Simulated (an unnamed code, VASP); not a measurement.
**CuNi3: VASP beside the unnamed code**

```xyz
4
Lattice="2.4956 0.0000 0.0000 -1.2478 2.1612 0.0000 0.0000 0.0000 8.2674" Properties=species:S:1:pos:R:3 pbc="T T T"
Cu    0.0000    1.4408    0.0000
Ni    0.0000    1.4408    4.1337
Ni    1.2478    0.7204    2.1080
Ni    1.2478    0.7204    6.1595
```

Alike in both runs: functional PBE; k mesh 6 × 6 × 2; occupations gaussian, width 0.1 eV; collinear spin.

The unnamed code relaxed the structure, and its values are those at the end. VASP's run is a single point on that final structure, the one shown.

|  | VASP | unnamed code |
| --- | --- | --- |
| version | VASP 6.6.1 | unnamed code |
| potentials or method | VASP PAW PBE potentials, release 64 (Cu, Ni), cutoff 600 eV | scalar-relativistic, plane waves, PAW |
| valence electrons in the cell | 41 | 73 |

```tsv
	VASP	unnamed code	unnamed code less VASP
gap on the k mesh at the Fermi level (eV)	none	none	-
pressure (GPa)	0.0	-0.1	-0.11
rms of the force components (eV/Å)	0.006	0.003	-0.0031
net moment per atom (μB)	0.43	0.43	+0.001
size of the moment on the site where the two differ most (μB)	0.71	0.74	+0.030
```

Site moments also hang on the region over which each program counts them. A gap of «none» marks a metal or a gap that the smearing closes. VASP's potentials hold 41 valence electrons a cell and the unnamed code's 73, so a difference there can come from the potentials and not from the codes.

The k mesh is coarse, so the values compare programs but aren't converged.

Time and hardware:

- unnamed code: 68 s of wall time on 1 thread of an Intel Xeon at 2.5 GHz (Skylake/Cascade Lake), started by `dft run input.yaml --threads 1 --pin off --max-ram 2560MiB --backend cpu --events-out ev --progress --plain --runs-dir out`.

Each time is that of a single run on a host shared with other jobs, which can slow it. The unnamed code's time covers its whole relaxation, of 5 steps. The unnamed code was a development build.
